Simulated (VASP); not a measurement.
# HfC in VASP: further runs

Aim: see how the results for HfC move with the level of theory and the settings. Levels: LDA, PBEsol. Tasks: density of states, elastic constants.

All numbers are computed with VASP 6.6.1; they aren't measurements. Logs are shortened: lines on timing, memory, paths and dates and some standing lists are left out, and cuts for length are marked.

### 1 The cell of the first run

The typed cell holds 2 atoms: a = 3.288 Å, b = 3.288 Å, c = 3.288 Å, α = 60.00°, β = 60.00°, γ = 60.00°.

### 2 Density of states, LDA (atoms moved at random)

File POSCAR:

```
HfC
1.0
    0.0000000000      2.3250000000      2.3250000000
    2.3250000000      0.0000000000      2.3250000000
    2.3250000000      2.3250000000      0.0000000000
Hf C
1 1
Direct
    0.5094580000      0.4951970000      0.4941300000
    0.0040740000     -0.0091950000      0.0052600000
```

File INCAR.step1:

```
ALGO = Normal
EDIFF = 1E-7
ENCUT = 520
ISIF = 2
ISMEAR = -1
LASPH = True
LCHARG = True
LMAXMIX = 4
LREAL = False
LWAVE = False
NBANDS = 14
NELM = 60
PREC = Accurate
SIGMA = 0.05
```

File KPOINTS.step1:

```
k-points
0
Gamma
  10 10 10
```

File INCAR.step2:

```
ALGO = Normal
EDIFF = 1E-7
ENCUT = 520
ICHARG = 11
ISIF = 2
ISMEAR = -5
LASPH = True
LCHARG = False
LMAXMIX = 4
LORBIT = 11
LREAL = False
LWAVE = False
NBANDS = 14
NEDOS = 2001
NELM = 60
PREC = Accurate
SIGMA = 0.05
```

File KPOINTS.step2:

```
k-points
0
Gamma
  15 15 15
```

Potentials or basis: VASP PAW LDA potentials, release 64 (Hf_pv, C).

The run is started by

```bash
cat potpaw_LDA.64/Hf_pv/POTCAR potpaw_LDA.64/C/POTCAR > POTCAR
cp INCAR.step1 INCAR
cp KPOINTS.step1 KPOINTS
mpirun -np 1 vasp_std > vasp.out
cp INCAR.step2 INCAR
cp KPOINTS.step2 KPOINTS
mpirun -np 1 vasp_std > vasp.out
```

OUTCAR:

```text
EDIFF = 1E-7
   ENCUT = 520
   ICHARG = 11
   ISIF = 2
   ISMEAR = -5
   LASPH = True
   LORBIT = 11
   LREAL = False
   NELM = 60
   PREC = Accurate

 ion  position               nearest neighbor table
   1  0.509  0.495  0.494-   2 2.30   2 2.31   2 2.31   2 2.34   2 2.34   2 2.35
   2  0.004  0.991  0.005-   1 2.30   1 2.31   1 2.31   1 2.34   1 2.34   1 2.35

  LATTYP: Found a face centered cubic cell.
 ALAT       =     4.6500000000

  Lattice vectors:

 A1 = (   0.0000000000,   2.3250000000,   2.3250000000)
 A2 = (   2.3250000000,   0.0000000000,   2.3250000000)
 A3 = (   2.3250000000,   2.3250000000,   0.0000000000)

Analysis of symmetry for initial positions (statically):
=====================================================================
 Subroutine PRICEL returns:
 Original cell was already a primitive cell.

 Routine SETGRP: Setting up the symmetry group for a
 face centered cubic supercell.

 Subroutine GETGRP returns: Found  1 space group operations
 (whereof  1 operations were pure point group operations)
 out of a pool of 48 trial point group operations.

The static configuration has the point symmetry C_1 .

Analysis of symmetry for dynamics (positions and initial velocities):
=====================================================================
 Subroutine PRICEL returns:
 Original cell was already a primitive cell.

 Routine SETGRP: Setting up the symmetry group for a
 face centered cubic supercell.

 Subroutine GETGRP returns: Found  1 space group operations
 (whereof  1 operations were pure point group operations)
 out of a pool of 48 trial point group operations.

The dynamic configuration has the point symmetry C_1 .

 Subroutine INISYM returns: Found  1 space group operations
 (whereof  1 operations are pure point group operations),
 and found     1 'primitive' translations

----------------------------------------------------------------------------------------

                                     Primitive cell

  volume of cell :      25.1362

  direct lattice vectors                    reciprocal lattice vectors
     0.000000000  2.325000000  2.325000000    -0.215053763  0.215053763  0.215053763
     2.325000000  0.000000000  2.325000000     0.215053763 -0.215053763  0.215053763
     2.325000000  2.325000000  0.000000000     0.215053763  0.215053763 -0.215053763

  length of vectors
     3.288046533  3.288046533  3.288046533     0.372484045  0.372484045  0.372484045

  position of ions in fractional coordinates (direct lattice)
     0.509458000  0.495197000  0.494130000
     0.004074000  0.990805000  0.005260000

[... 91 lines left out ...]
   EMIN   =  10.00;   EMAX   =-10.00  energy-range for DOS
   EFERMI =   0.00;   METHOD = LEGACY
   ISMEAR =    -5;   SIGMA  =   0.05  broadening in eV -4-tet -1-fermi 0-gaus
   EFERMI_NEDOS =   21; number of points for ismear=-14 and -15
   IALGO  =     38    algorithm
   IMIX   =      4    mixing-type and parameters
     AMIX     =   0.40;   BMIX     =  1.00
     AMIX_MAG =   1.60;   BMIX_MAG =  1.00
  volume/ion in A,a.u.               =      12.57        84.81
  Fermi-wavevector in a.u.,A,eV,Ry     =   1.346949  2.545365 24.684672  1.814272
  Thomas-Fermi vector in A             =   2.474740
   LORBIT       =     11    0 simple, 1 ext, 2 COOP (PROOUT), +10 PAW based schemes
   GGA     = CA    functional components
   LHFCALC =     F    Hartree Fock is set to
   AEXX    =    0.0000 exact exchange contribution
   IVDW    =     0    specifies the selected vdW correction
   LEPSILON=     F    determine dielectric tensor
   LRPA    =     F    only Hartree local field effects (RPA)
 non-spin polarized calculation
 Fermi weights with tetrahedron method with Bloechl corrections
  energy-cutoff  :      520.00
  volume of cell :       25.14
 maximum number of plane-waves:       688

 number of electron      14.0000000 magnetization

 Free energy of the ion-electron system (eV)
  ---------------------------------------------------
  ext. energy  EPLUGINS =         0.00000000
  ---------------------------------------------------
  free energy    TOTEN  =       -22.84761110 eV

  energy without entropy =      -22.84761110  energy(sigma->0) =      -22.84761110

 E-fermi :   5.8780     XC(G=0): -12.4879

 val. band max:        6.0045306209   @ k =   0.0000   0.0000   0.0667
 cond. band min:       5.7897588170   @ k =   0.2000   0.2000   0.0000
 fundamental gap:     -0.2147718039
 Fermi energy:         5.8780424910

 k-point     1 :       0.0000    0.0000    0.0000
  band No.  band energies     occupation
      1     -23.5533      2.00000
      2     -23.5532      2.00000
      3     -23.5532      2.00000
      4      -6.2958      2.00000
      5       6.7548     -0.51903
      6       6.8046      0.00000
      7       6.8370      0.00000
      8       7.1656      0.00000
      9       7.2080      0.00000
     10       7.2704      0.00000
     11       9.1811      0.00000
     12       9.1920      0.00000
     13      12.7949      0.00000
     14      16.8900      0.00000
[... 377 lines left out ...]
      1     -24.1824      2.00000
      2     -23.6173      2.00000
      3     -23.6172      2.00000
      4      -3.1673      2.00000
      5       0.5273      2.00000
      6       3.0571      2.00000
      7       3.0572      2.00000
      8      10.3070      0.00000
      9      10.5025      0.00000
     10      10.5037      0.00000
     11      13.9719      0.00000
     12      16.2218      0.00000
     13      16.2266      0.00000
     14      18.6878      0.00000

 [... further k-points ...]
[... 5 lines left out ...]
  --------------------------------------------------------------------------------------
  -------------------------------------------------------------------------------------
  Total       -1.8064333     -1.8097268     -1.7973208     -0.0042306      0.0056000      0.0065244
  in kB     -115.1419694   -115.3518961   -114.5611363     -0.2696592      0.3569439      0.4158677
  external PRESSURE =    -115.0183340 kB  Pullay stress =       0.0000000 kB

 VOLUME and BASIS-vectors are now :
 -----------------------------------------------------------------------------
  energy-cutoff  :      520.00
  volume of cell :       25.14
      direct lattice vectors                 reciprocal lattice vectors
     0.000000000  2.325000000  2.325000000    -0.215053763  0.215053763  0.215053763
     2.325000000  0.000000000  2.325000000     0.215053763 -0.215053763  0.215053763
     2.325000000  2.325000000  0.000000000     0.215053763  0.215053763 -0.215053763

 POSITION                                       TOTAL-FORCE (eV/Angst)
 -----------------------------------------------------------------------------------
      2.30019      2.33334      2.33582         0.102559      0.087717     -0.148332
      2.31585      0.02170      2.31309        -0.102559     -0.087717      0.148332
 -----------------------------------------------------------------------------------
    total drift:                                0.000517      0.000430     -0.000900

  FREE ENERGIE OF THE ION-ELECTRON SYSTEM (eV)
  ---------------------------------------------------
  free  energy   TOTEN  =       -22.8476110991 eV

  energy  without entropy=      -22.8476110991  energy(sigma->0) =      -22.84761110

 total charge

# of ion       s       p       d       tot
------------------------------------------
    1        0.313   6.625   1.697   8.635
    2        0.864   1.510   0.000   2.374
--------------------------------------------------
tot          1.177   8.135   1.697  11.008
```

OUTCAR.step1:

```text
EDIFF = 1E-7
   ENCUT = 520
   ISIF = 2
   ISMEAR = -1
   LASPH = True
[... 628 lines left out ...]
      2.30019      2.33334      2.33582         0.112799      0.096295     -0.163289
      2.31585      0.02170      2.31309        -0.112799     -0.096295      0.163289
 -----------------------------------------------------------------------------------
    total drift:                               -0.000070     -0.000054     -0.000020

  FREE ENERGIE OF THE ION-ELECTRON SYSTEM (eV)
  ---------------------------------------------------
  free  energy   TOTEN  =       -22.8459199417 eV

  energy  without entropy=      -22.8429787636  energy(sigma->0) =      -22.84444935
```

OSZICAR.step1:

```text
N       E                     dE             d eps       ncg     rms          rms(c)
DAV:   1     0.207962564623E+02    0.20796E+02   -0.77389E+03 14128   0.980E+02
DAV:   2    -0.245089162275E+02   -0.45305E+02   -0.42504E+02 18116   0.199E+02
DAV:   3    -0.260263576438E+02   -0.15174E+01   -0.15125E+01 17228   0.264E+01
DAV:   4    -0.260334533212E+02   -0.70957E-02   -0.70951E-02 16694   0.223E+00
DAV:   5    -0.260335008384E+02   -0.47517E-04   -0.47517E-04 17362   0.163E-01    0.583E+01
DAV:   6    -0.229602684309E+02    0.30732E+01   -0.12503E+01 16050   0.183E+01    0.416E+01
DAV:   7    -0.228714391946E+02    0.88829E-01   -0.66344E-01 17796   0.533E+00    0.253E+01
DAV:   8    -0.228547829113E+02    0.16656E-01   -0.10771E-01 18036   0.221E+00    0.660E+00
DAV:   9    -0.228464129479E+02    0.83700E-02   -0.32030E-02 15708   0.953E-01    0.207E+00
DAV:  10    -0.228459247053E+02    0.48824E-03   -0.20759E-03 18330   0.319E-01    0.848E-02
DAV:  11    -0.228459202541E+02    0.44513E-05   -0.10629E-04 16278   0.847E-02    0.559E-02
DAV:  12    -0.228459202010E+02    0.53092E-07   -0.25296E-06 18254   0.124E-02    0.305E-02
DAV:  13    -0.228459199437E+02    0.25725E-06   -0.52424E-07 16380   0.382E-03    0.147E-03
DAV:  14    -0.228459199417E+02    0.20373E-08   -0.32776E-08 11736   0.148E-03
   1 F= -.22845920E+02 E0= -.22844449E+02  d E =-.294118E-02
```

Wall time 4.9 min (1 thread of AMD EPYC 9R45 (Zen 5), shared host); peak memory 0.63 GiB.

Results:

* Valence electrons inside the program's atomic spheres: Hf 8.63; C 2.37

Caveat: the cell differs from its parent crystal (atoms moved at random); spin-orbit coupling is left out, which moves the levels of the heavy elements; tetrahedron occupations give inexact forces and stress in metals.

### 3 Density of states, PBEsol

File POSCAR:

```
HfC
1.0
    0.0000000000      2.3250000000      2.3250000000
    2.3250000000      0.0000000000      2.3250000000
    2.3250000000      2.3250000000      0.0000000000
Hf C
1 1
Direct
    0.5000000000      0.5000000000      0.5000000000
    0.0000000000      0.0000000000      0.0000000000
```

INCAR.step1: that of step 2 with these lines changed.

```diff
@@ -1,4 +1,5 @@
 ALGO = Normal
-EDIFF = 1E-7
+EDIFF = 1E-6
 ENCUT = 520
+GGA = PS
 ISIF = 2
```

KPOINTS.step1 is that of step 2.

File INCAR.step2:

```
ALGO = Normal
EDIFF = 1E-6
ENCUT = 520
GGA = PS
ICHARG = 11
ISIF = 2
ISMEAR = -5
LASPH = True
LCHARG = False
LMAXMIX = 4
LORBIT = 10
LREAL = False
LWAVE = False
NBANDS = 14
NEDOS = 1001
NELM = 60
PREC = Accurate
SIGMA = 0.05
```

KPOINTS.step2 is that of step 2.

Potentials or basis: VASP PAW PBE potentials, release 64 (Hf_pv, C).

The run is started by

```bash
cat potpaw_PBE.64/Hf_pv/POTCAR potpaw_PBE.64/C/POTCAR > POTCAR
cp INCAR.step1 INCAR
cp KPOINTS.step1 KPOINTS
mpirun -np 1 vasp_std > vasp.out
cp INCAR.step2 INCAR
cp KPOINTS.step2 KPOINTS
mpirun -np 1 vasp_std > vasp.out
```

Run time: 38 s. Hardware: 1 thread of Intel Xeon 8259CL, shared host; peak memory 0.17 GiB.

The run converged. Its results:

| Item | Value |
| --- | --- |
| Valence electrons inside the program's atomic spheres | Hf 8.61; C 2.37 |

Levels at points of the mesh, in eV from the Fermi level:
| k point | band 5 | band 6 | band 7 | band 8 | band 9 | band 10 |
| --- | --- | --- | --- | --- | --- | --- |
| (0.00, 0.00, 0.00) | 1.01 | 1.01 | 1.01 | 1.33 | 1.33 | 1.33 |

Caveat: the PAW data sets were made with another functional, which shifts forces and pressure a little; spin-orbit coupling is left out, which moves the levels of the heavy elements; tetrahedron occupations give inexact forces and stress in metals.

### 4 Elastic constants, PBEsol

File INCAR:

```
SYSTEM = HfC
PREC = Accurate ; ENCUT = 600
EDIFF = 1E-8 ; ISMEAR = -1
SIGMA = 0.05 ; LREAL = .False.
LASPH = .True. ; NELM = 100
ALGO = Normal ; ISIF = 3
LWAVE = .False. ; LCHARG = .False.
GGA = PS ; NBANDS = 14
IBRION = 6 ; NFREE = 2
POTIM = 0.015 ; NSW = 1
```

File KPOINTS:

```
regular mesh
0
Gamma
  8 8 8
  0 0 0
```

POSCAR is that of step 3.

The run is started by

```bash
cat potpaw_PBE.64/Hf_pv/POTCAR potpaw_PBE.64/C/POTCAR > POTCAR
mpirun -np 1 vasp_std > vasp.out
```

Wall time 13 min (1 thread of Intel Xeon 8259CL, shared host); peak memory 0.26 GiB.

Results (log left out):

```yaml
Elastic_constants_C11_C12_C44: 479, 99, 172 GPa
Voigt_bulk_modulus: 226 GPa
Highest_phonon_frequency_at_Γ_LO-TO_splitting_left_out: 449 cm⁻¹
```

Phonon frequencies in cm⁻¹ (negative: imaginary):
| q point | frequencies |
| --- | --- |
| (0.000, 0.000, 0.000) | 0 0 0 449 449 449 |

Elastic tensor in Voigt notation (GPa, in the Cartesian axes of the cell as first typed):
```
479  99  99   0   0   0
 99 479  99   0   0   0
 99  99 479   0   0   0
  0   0   0 172   0   0
  0   0   0   0 172   0
  0   0   0   0   0 172
```

Clamped-ion elastic tensor (GPa):
```
479  99  99   0   0   0
 99 479  99   0   0   0
 99  99 479   0   0   0
  0   0   0 172   0   0
  0   0   0   0 172   0
  0   0   0   0   0 172
```

Note on the elastic constants: the cell is under a tension of 7.1 GPa (a pressure of −7.1 GPa), the mean of the first three numbers on OUTCAR's first "in kB" line. That line isn't among those quoted here. By convention, VASP's IBRION = 6 tables give the curvature of the energy in logarithmic strain, while the moduli and stability follow from the slopes of stress against strain. In a stressed cell the two differ by the pressure in the nine constants of the upper-left block (C11, C12, …, C33). So 7.1 GPa was taken from those nine, and the others, such as C44, are unchanged. That makes C11 479 GPa in place of 487, and the Voigt bulk modulus 226 GPa in place of 233.

Caveat: the cell is under stress, which shifts elastic constants; the PAW data sets were made with another functional, which shifts forces and pressure a little; spin-orbit coupling is left out, which moves the levels of the heavy elements.
